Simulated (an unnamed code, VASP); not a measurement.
## One calculation of MgO, two programs

File POSCAR:

```
MgO
1.0
    0.0000000000      2.1021086852      2.1336403155
    2.1021086852      0.0000000000      2.1336403155
    2.1021086852      2.1021086852      0.0000000000
Mg O
1 1
Direct
    0.0000000000      0.0000000000      0.0000000000
    0.5000000000      0.5000000000      0.5000000000
```

Contents of INCAR.step1:

```
PREC = Accurate
ENCUT = 920
ISMEAR = 0
SIGMA = 0.05
LREAL = False
LASPH = True
NELM = 120
NBANDS = 15
GGA = PE
ALGO = Normal
EDIFF = 1E-5
LWAVE = True
LCHARG = False
GGA_COMPAT = False
```

Contents of INCAR.step2:

```
PREC = Accurate
ENCUT = 920
EDIFF = 1E-6
ISMEAR = 0
SIGMA = 0.05
LREAL = False
LASPH = True
NELM = 120
ALGO = Normal
ISIF = 2
LWAVE = False
LCHARG = False
METAGGA = R2SCAN
LMIXTAU = True
NBANDS = 15
ISTART = 1
GGA_COMPAT = False
```

File KPOINTS:

```
Automatic mesh
0
Gamma
  10 10 10
```

Input for the unnamed code:

```yaml
crystal:
  lattice:
    - [0.0, 2.1021086852, 2.1336403155]
    - [2.1021086852, 0.0, 2.1336403155]
    - [2.1021086852, 2.1021086852, 0.0]
  atoms:
    - { symbol: Mg, position: [0.0, 0.0, 0.0] }
    - { symbol: O, position: [0.5, 0.5, 0.5] }
basis:
  ecutwfc: 500
kpoints:
  mp_grid: { grid: [10, 10, 10] }
hamiltonian:
  xc: r2scan
scf:
  occupations: { method: gaussian, width: 0.05 }
output:
  forces: true
  stress: true
  eigenvalues: true
  write_density: true
  write_potential: true
  elf: true
  volumetric_format: npy
```

Change from the starting cell: strain +0.0150 x Voigt [0, 0, 1, 0, 0, 0], atoms carried along.

Alike in both runs: task single point; functional r2SCAN; k mesh 10 × 10 × 10; occupations gaussian, width 0.05 eV; no spin polarisation.

|  | VASP | unnamed code |
| --- | --- | --- |
| version | VASP 6.6.1 | unnamed code |
| potentials or method | VASP PAW PBE potentials, release 64 (Mg_sv, O) | scalar-relativistic, plane waves, PAW |
| plane-wave cutoff (eV) | 920 | 500 |
| valence electrons in the cell | 16 | 16 |

```csv
,VASP,unnamed code,unnamed code less VASP
gap on the k mesh at the Fermi level (eV),5.53,5.51,-0.017
least direct gap on the mesh (eV),5.53,5.51,-0.017
pressure (GPa),-1.8,-2.3,-0.52
"traceless stress, the component that is largest in VASP (GPa)",-1.92,-1.92,+0.003
```

VASP's potentials were made for PBE, not for r2SCAN.

How long it took:

|  | unnamed code | VASP |
| --- | --- | --- |
| wall time | 4.3 s | not given |
| run on | 1 thread | 1 core |
| processor | Arm Neoverse V1 | AMD EPYC 7R43 (Zen 3) |
| launch command | `dft run input.yaml --threads 1 --pin off --max-ram 2560MiB --backend cpu --events-out ev --progress --plain --runs-dir out` | `mpirun -np 1 vasp_std > vasp.out` |

Each time is that of a single run on a shared host, so it is rough. A run may also have computed things that aren't shown. The unnamed code was a development build.
